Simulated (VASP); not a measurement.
# Zn16O15 (a cell with a defect) in VASP: single point with PBE

Aim: the single point of Zn16O15 (a cell with a defect) with PBE.

Program: VASP 6.6.1. These are calculated values, not measurements. Logs are shortened: lines on timing, memory, paths and dates and some standing lists are left out, and cuts for length are marked.

### Step 1. The cell of the first run

The cell holds a defect, 31 atoms: a = 6.560 Å, b = 6.560 Å, c = 10.588 Å, α = 90.00°, β = 90.00°, γ = 120.00°.

### Step 2. Single point, PBE

Input file INCAR:

```
SYSTEM = Zn16O15
PREC = Accurate ; ENCUT = 520
EDIFF = 1E-6 ; ISMEAR = -1
SIGMA = 0.01 ; LREAL = Auto
LASPH = .True. ; NELM = 120
ALGO = Normal ; ISIF = 2
LWAVE = .False. ; LCHARG = .False.
GGA = PE ; NBANDS = 162
NELECT = 280.0 ; GGA_COMPAT = .False.
```

Input file KPOINTS:

```
Automatic mesh
0
Gamma
  2 2 2
  0.5 0.5 0.5
```

Input file POSCAR:

```
Zn16O15
1.0
    6.5598299833      0.0000000000      0.0000000000
   -3.2799149917      5.6809794101      0.0000000000
    0.0000000000      0.0000000000     10.5880969590
Zn O
16 15
Direct
    0.3372274677      0.1673891363      0.2448280741
    0.1619629707      0.3300660311     -0.0032048447
    0.3405702193      0.1688879075      0.7550772074
    0.1415437728      0.2879285564      0.5114808382
    0.3348366578      0.6656491399      0.2048486024
    0.1626231279      0.8389594511     -0.0028381952
    0.3347258318      0.6664402891      0.7558879995
    0.1418329150      0.8593804911      0.5119839205
    0.8326121511      0.1675980318      0.2449064517
    0.6650011161      0.3364987716      0.0011613387
    0.8320958698      0.1694724517      0.7550772392
    0.6651684332      0.3359916670      0.5037235696
    0.8338411770      0.6635335055      0.2447614644
    0.6712085815      0.8393807889     -0.0030206837
    0.8318532319      0.6605233152      0.7552070899
    0.7132098630      0.8594997210      0.5115240656
    0.3351763951      0.1697836833      0.4386642530
    0.1652284209      0.3302432554      0.1922347334
    0.3333878374      0.1695362212      0.9410403088
    0.1687708684      0.3360844462      0.6899770884
    0.1670131542      0.8343999491      0.1919749214
    0.3326996885      0.6688161703      0.9446430570
    0.1682646271      0.8326186108      0.6900412802
    0.8306931029      0.1702833065      0.4381103187
    0.6671735516      0.3336605686      0.1910031168
    0.8316740087      0.1696993877      0.9412148841
    0.6676463459      0.3336533645      0.6898122820
    0.8314533126      0.6658662542      0.4385731693
    0.6704119222      0.8350976386      0.1923448641
    0.8320390029      0.6681519552      0.9411419874
    0.6653871036      0.8328751179      0.6900216683
```

Potentials or basis: VASP PAW PBE potentials, release 64 (Zn, O).

Command:

```console
$ cat potpaw_PBE.64/Zn/POTCAR potpaw_PBE.64/O/POTCAR > POTCAR
$ mpirun -np 1 vasp_std > vasp.out
```

OUTCAR:

```text
SYSTEM = Zn16O15
   PREC = Accurate
   ENCUT = 520
   EDIFF = 1E-6
   ISMEAR = -1
   LREAL = Auto
   LASPH = .True.
   NELM = 120
   ISIF = 2
   GGA = PE
   NELECT = 280.0

 ion  position               nearest neighbor table
   1  0.337  0.167  0.245-  25 1.96  21 1.97  18 1.98  17 2.05
   2  0.162  0.330  0.997-  26 1.97  19 1.98  22 2.00  18 2.07   5 2.91
   3  0.341  0.169  0.755-  19 1.97  27 1.98  23 2.03  20 2.05
   4  0.142  0.288  0.511-  20 1.91  24 1.95  17 1.95  16 2.81   8 2.81
   5  0.335  0.666  0.205-  18 1.91  29 1.91  21 1.92   2 2.91  14 2.91   6 2.95
   6  0.163  0.839  0.997-  30 1.97  19 1.97  22 2.01  21 2.06   5 2.95
   7  0.335  0.666  0.756-  22 2.00  20 2.00  31 2.00  23 2.01
   8  0.142  0.859  0.512-  23 1.91  17 1.94  28 1.94  16 2.81   4 2.81
   9  0.833  0.168  0.245-  25 1.97  29 1.97  18 1.97  24 2.05
  10  0.665  0.336  0.001-  30 1.99  19 1.99  26 2.00  25 2.01
  11  0.832  0.169  0.755-  26 1.97  27 1.99  31 2.03  20 2.03
  12  0.665  0.336  0.504-  27 1.97  28 2.00  17 2.00  24 2.01
  13  0.834  0.664  0.245-  25 1.96  21 1.97  29 1.98  28 2.05
  14  0.671  0.839  0.997-  26 1.97  30 1.98  22 2.00  29 2.07   5 2.91
  15  0.832  0.661  0.755-  30 1.97  27 1.98  23 2.03  31 2.04
  16  0.713  0.859  0.512-  31 1.91  24 1.95  28 1.95   4 2.81   8 2.81
  17  0.335  0.170  0.439-   8 1.94   4 1.95  12 2.00   1 2.05
  18  0.165  0.330  0.192-   5 1.91   9 1.97   1 1.98   2 2.07
  19  0.333  0.170  0.941-   3 1.97   6 1.97   2 1.98  10 1.99
  20  0.169  0.336  0.690-   4 1.91   7 2.00  11 2.03   3 2.05
  21  0.167  0.834  0.192-   5 1.92   1 1.97  13 1.97   6 2.06
  22  0.333  0.669  0.945-   7 2.00  14 2.00   2 2.00   6 2.01
  23  0.168  0.833  0.690-   8 1.91   7 2.01   3 2.03  15 2.03
  24  0.831  0.170  0.438-  16 1.95   4 1.95  12 2.01   9 2.05
  25  0.667  0.334  0.191-  13 1.96   1 1.96   9 1.97  10 2.01
  26  0.832  0.170  0.941-   2 1.97  14 1.97  11 1.97  10 2.00
  27  0.668  0.334  0.690-  12 1.97  15 1.98   3 1.98  11 1.99
  28  0.831  0.666  0.439-   8 1.94  16 1.95  12 2.00  13 2.05
  29  0.670  0.835  0.192-   5 1.91   9 1.97  13 1.98  14 2.07
  30  0.832  0.668  0.941-  15 1.97   6 1.97  14 1.98  10 1.99
  31  0.665  0.833  0.690-  16 1.91   7 2.00  11 2.03  15 2.04

  LATTYP: Found a hexagonal cell.
 ALAT       =     6.5598299833
 C/A-ratio  =     1.6140810030

  Lattice vectors:

 A1 = (   6.5598299833,   0.0000000000,   0.0000000000)
 A2 = (  -3.2799149917,   5.6809794101,   0.0000000000)
 A3 = (   0.0000000000,   0.0000000000,  10.5880969590)

Analysis of symmetry for initial positions (statically):
=====================================================================
 Subroutine PRICEL returns:
 Original cell was already a primitive cell.

 Routine SETGRP: Setting up the symmetry group for a
 hexagonal supercell.

 Subroutine GETGRP returns: Found  1 space group operations
 (whereof  1 operations were pure point group operations)
 out of a pool of 24 trial point group operations.

The static configuration has the point symmetry C_1 .

Analysis of symmetry for dynamics (positions and initial velocities):
=====================================================================
 Subroutine PRICEL returns:
 Original cell was already a primitive cell.

 Routine SETGRP: Setting up the symmetry group for a
 hexagonal supercell.

 Subroutine GETGRP returns: Found  1 space group operations
 (whereof  1 operations were pure point group operations)
 out of a pool of 24 trial point group operations.

The dynamic configuration has the point symmetry C_1 .

 Subroutine INISYM returns: Found  1 space group operations
 (whereof  1 operations are pure point group operations),
 and found     1 'primitive' translations

----------------------------------------------------------------------------------------

                                     Primitive cell

  volume of cell :     394.5788

  direct lattice vectors                    reciprocal lattice vectors
     6.559829983  0.000000000  0.000000000     0.152442975  0.088012993  0.000000000
    -3.279914992  5.680979410  0.000000000     0.000000000  0.176025986  0.000000000
     0.000000000  0.000000000 10.588096959     0.000000000  0.000000000  0.094445678

  length of vectors
     6.559829983  6.559829983 10.588096959     0.176025986  0.176025986  0.094445678

  position of ions in fractional coordinates (direct lattice)
     0.337227468  0.167389136  0.244828074
     0.161962971  0.330066031  0.996795155
[... 71 lines left out ...]

 Generating k-lattice:

  Cartesian coordinates                     Fractional coordinates (reciprocal lattice)
     0.076221488  0.044006496  0.000000000     0.500000000  0.000000000  0.000000000
     0.000000000  0.088012993  0.000000000     0.000000000  0.500000000  0.000000000
     0.000000000  0.000000000  0.047222839     0.000000000  0.000000000  0.500000000

  Length of vectors
     0.088012993  0.088012993  0.047222839

  Shift w.r.t. Gamma in fractional coordinates (k-lattice)
     0.500000000  0.500000000  0.500000000

 Subroutine IBZKPT returns following result:
 ===========================================

 Found     12 irreducible k-points:

 Following reciprocal coordinates:
            Coordinates               Weight
  0.250000  0.250000  0.250000      2.000000
 -0.250000  0.500000  0.250000      2.000000
  0.500000  0.250000  0.250000      2.000000
 -0.250000 -0.250000  0.250000      2.000000
  0.250000  0.500000  0.250000      2.000000
  0.500000 -0.250000  0.250000      2.000000
 -0.250000  0.250000  0.250000      2.000000
 -0.250000 -0.000000  0.250000      2.000000
  0.000000 -0.250000  0.250000      2.000000
  0.250000 -0.250000  0.250000      2.000000
  0.250000  0.000000  0.250000      2.000000
  0.000000  0.250000  0.250000      2.000000
   k-points           NKPTS =     12   k-points in BZ     NKDIM =     12   number of bands    NBANDS=    162
   number of dos      NEDOS =    301   number of ions     NIONS =     31
   total plane-waves  NPLWV = 200000
   dimension x,y,z NGX =    50 NGY =   50 NGZ =   80
   dimension x,y,z NGXF=   100 NGYF=  100 NGZF=  160
   ions per type =              16  15
   NGX,Y,Z   is equivalent  to a cutoff of  12.67, 12.67, 12.56 a.u.
   NGXF,Y,Z  is equivalent  to a cutoff of  25.34, 25.34, 25.12 a.u.
 SYSTEM =  Zn16O15
   PREC   = accura    normal or accurate (medium, high low for compatibility)
   ISTART =      0    job   : 0-new  1-cont  2-samecut
   ICHARG =      2    charge: 1-file 2-atom 10-const
   ISPIN  =      1    spin polarized calculation?
   LNONCOLLINEAR =      F non collinear calculations
   LSORBIT =      F    spin-orbit coupling
   LASPH  =      T    aspherical Exc in radial PAW
   ENCUT  =  520.0 eV  38.22 Ry    6.18 a.u.  12.20 12.20 19.69*2*pi/ulx,y,z
   NELM   =    120;   NELMIN=  2; NELMDL= -5     # of ELM steps
   EDIFF  = 0.1E-05   stopping-criterion for ELM
   LREAL  =      T    real-space projection
   EDIFFG = 0.1E-04   stopping-criterion for IOM
   NSW    =      0    number of steps for IOM
   IBRION =     -1    ionic relax: 0-MD 1-quasi-New 2-CG
   NFREE  =      0    steps in history (QN), initial steepest desc. (CG)
   ISIF   =      2    stress and relaxation
   ISYM   =      2    0-nonsym 1-usesym 2-fastsym
   POTIM  = 0.5000    time-step for ionic-motion
   TEBEG  =    0.0;   TEEND  =   0.0 temperature during run
   PSTRESS=    0.0 pullay stress
   NELECT =     280.0000    total number of electrons
   NUPDOWN=      -1.0000    fix difference up-down
   EMIN   =  10.00;   EMAX   =-10.00  energy-range for DOS
   EFERMI =   0.00;   METHOD = LEGACY
   ISMEAR =    -1;   SIGMA  =   0.01  broadening in eV -4-tet -1-fermi 0-gaus
   EFERMI_NEDOS =   21; number of points for ismear=-14 and -15
   IALGO  =     38    algorithm
   IMIX   =      4    mixing-type and parameters
     AMIX     =   0.40;   BMIX     =  1.00
     AMIX_MAG =   1.60;   BMIX_MAG =  1.00
  volume/ion in A,a.u.               =      12.73        85.90
  Fermi-wavevector in a.u.,A,eV,Ry     =   1.460213  2.759403 29.010650  2.132223
  Thomas-Fermi vector in A             =   2.576689
   LORBIT       =      0    0 simple, 1 ext, 2 COOP (PROOUT), +10 PAW based schemes
   GGA     = PE    functional components
   LHFCALC =     F    Hartree Fock is set to
   AEXX    =    0.0000 exact exchange contribution
   IVDW    =     0    specifies the selected vdW correction
   LEPSILON=     F    determine dielectric tensor
   LRPA    =     F    only Hartree local field effects (RPA)
 non-spin polarized calculation
  energy-cutoff  :      520.00
  volume of cell :      394.58
 maximum number of plane-waves:     10633
 NGX is ok and might be reduce to    50
   NGX = 25   NGY = 25   NGZ = 39

 number of electron     280.0000006 magnetization

 Free energy of the ion-electron system (eV)
  ---------------------------------------------------
  ext. energy  EPLUGINS =         0.00000000
  ---------------------------------------------------
  free energy    TOTEN  =      -137.47675814 eV

  energy without entropy =     -137.47675814  energy(sigma->0) =     -137.47675814

 E-fermi :   0.9955     XC(G=0): -10.4671

 val. band max:        0.7479235267   @ k =   0.2500  -0.2500   0.2500
 cond. band min:       2.0714524842   @ k =   0.2500  -0.2500   0.2500
 fundamental gap:      1.3235289575
 Fermi energy:         0.9954999804

 k-point     1 :       0.2500    0.2500    0.2500
  band No.  band energies     occupation
      1     -17.1008      2.00000
      2     -16.9576      2.00000
      3     -16.8404      2.00000
      4     -16.7396      2.00000
      5     -16.6096      2.00000
      6     -16.5968      2.00000
[... 1849 lines left out ...]
    151       6.6219      0.00000
    152       6.6557      0.00000
 [bands above 152 left out]

------------------------ aborting loop because EDIFF is reached ----------------------------------------

  FORCE on cell =-STRESS in cart. coord.  units (eV):
  Direction    XX          YY          ZZ          XY          YZ          ZX
  --------------------------------------------------------------------------------------
  -------------------------------------------------------------------------------------
  Total       -5.4577974     -4.8847900     -7.6224607      0.4602120      0.0713853     -0.0713707
  in kB      -22.1612516    -19.8345691    -30.9508134      1.8686793      0.2898581     -0.2897989
  external PRESSURE =     -24.3155447 kB  Pullay stress =       0.0000000 kB

 VOLUME and BASIS-vectors are now :
 -----------------------------------------------------------------------------
  energy-cutoff  :      520.00
  volume of cell :      394.58
      direct lattice vectors                 reciprocal lattice vectors
     6.559829983  0.000000000  0.000000000     0.152442975  0.088012993  0.000000000
    -3.279914992  5.680979410  0.000000000     0.000000000  0.176025986  0.000000000
     0.000000000  0.000000000 10.588096959     0.000000000  0.000000000  0.094445678

 POSITION                                       TOTAL-FORCE (eV/Angst)
 -----------------------------------------------------------------------------------
      1.66313      0.95093      2.59226        -0.066231      0.028696      0.100027
     -0.02014      1.87510     10.55416         0.059423     -0.013039      0.075694
      1.68014      0.95945      7.99483        -0.060447      0.029319      0.008905
     -0.01588      1.63572      5.41561         0.007464      0.072785     -0.035923
      0.01320      3.78154      2.16896        -0.036562      0.027430      0.071625
     -1.68494      4.76611     10.55805         0.060823     -0.033378      0.060830
[... 23 lines left out ...]
      3.26655      3.79576      9.96490        -0.020610      0.010940     -0.030061
      1.63307      4.73155      7.30602         0.018883     -0.019382      0.038799
 -----------------------------------------------------------------------------------
    total drift:                                0.008882     -0.001967      0.000278

  FREE ENERGIE OF THE ION-ELECTRON SYSTEM (eV)
  ---------------------------------------------------
  free  energy   TOTEN  =      -137.4767581404 eV

  energy  without entropy=     -137.4767581404  energy(sigma->0) =     -137.47675814
```

Run time: 53 min. Hardware: 1 thread of Intel Xeon 8259CL, shared host; peak memory 0.78 GiB.

What came out:

| Quantity | Value |
| --- | --- |
| Free energy | -137.4768 eV |
| Largest force | 0.127 eV/Å |

Forces on the atoms (eV/Å):
```
Zn  -0.066  0.029  0.100
Zn   0.059 -0.013  0.076
Zn  -0.060  0.029  0.009
Zn   0.007  0.073 -0.036
Zn  -0.037  0.027  0.072
Zn   0.061 -0.033  0.061
Zn  -0.042  0.032  0.002
Zn   0.096 -0.060 -0.019
Zn  -0.054  0.038  0.079
Zn   0.050 -0.032  0.062
Zn  -0.033  0.018  0.013
Zn   0.045 -0.026  0.040
Zn  -0.056  0.050  0.102
Zn   0.047 -0.042  0.069
Zn  -0.048  0.044  0.006
Zn  -0.052 -0.048 -0.042
O   -0.020  0.006 -0.104
O    0.060 -0.014 -0.095
O   -0.016  0.005 -0.031
O    0.020 -0.016  0.036
O   -0.010 -0.006 -0.063
O   -0.027  0.008 -0.002
O    0.039 -0.022  0.035
O    0.020 -0.012 -0.039
O    0.022 -0.013 -0.084
O   -0.034  0.016 -0.052
O    0.015 -0.013 -0.012
O   -0.020  0.025 -0.095
O    0.038 -0.041 -0.097
O   -0.021  0.011 -0.030
O    0.019 -0.019  0.039
```

Caveat: the k points lie up to 0.55 Å⁻¹ apart; the cell carries a net charge on a neutralising background, which shifts energy and pressure; the cell is charged against a uniform background, so pressure and absolute levels hang on convention.
